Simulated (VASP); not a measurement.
A run of VASP 6.6.1 is set up as follows.

The input INCAR:

```
SYSTEM = Zr8C7
PREC = Accurate
ENCUT = 520
EDIFF = 1E-7
ISMEAR = -1
SIGMA = 0.05
LREAL = Auto
LASPH = .True.
NELM = 60
ALGO = Normal
ISIF = 2
LWAVE = .False.
LCHARG = .False.
GGA = PS
NBANDS = 75
```

KPOINTS

```
Automatic mesh
0
Gamma
  3 3 3
  0 0 0
```

File POSCAR:

```
Zr8C7
1.0
    0.0000000000      4.6845620000      4.6845620000
    4.6845620000      0.0000000000      4.6845620000
    4.6845620000      4.6845620000      0.0000000000
C Zr
7 8
Direct
    0.0051546975     -0.0109541724      0.0030264302
    0.0078510008      0.0006639895      0.5000284979
   -0.0792803041      0.5006840554      0.0000445079
    0.0051588601      0.5036633094      0.4884033982
    0.4965250753      0.0122990154     -0.0029702884
    0.4862472735      0.0006703935      0.5000359692
    0.4965271033      0.4976691524      0.5116570130
    0.2474333780      0.2403545945      0.2603376794
    0.2406665767      0.2561303490      0.7554972055
    0.2536557313      0.7501531627      0.2495208730
    0.2474335914      0.7609686882      0.7397235857
    0.7513205077      0.2284972426      0.2721873464
    0.7526352517      0.2511704403      0.7505345217
    0.7516028179      0.7451900519      0.2445581892
    0.7513198673      0.7728219842      0.7278643126
```

Potentials or basis: VASP PAW PBE potentials, release 64 (C, Zr_sv).

Run with:

```sh
$ cat potpaw_PBE.64/C/POTCAR potpaw_PBE.64/Zr_sv/POTCAR > POTCAR
$ mpirun -np 1 vasp_std > vasp.out
```

Task: Predict the pressure.

Result: 0.1 GPa.

Task: What does it give for the largest force?

Result: 3.349 eV/Å.

Stress tensor (GPa, compression positive):
```
-3.69  0.00  0.00
 0.00  2.00 -2.85
 0.00 -2.85  2.00
```

Caveat: the k points lie up to 0.39 Å⁻¹ apart; the PAW data sets were made with another functional, which shifts forces and pressure a little.

The PBEsol single point behind this (15 atoms in its input) took 5.8 min of wall time on one MPI rank of AMD EPYC 9R45 (Zen 5). The host was shared, so the time is rough.
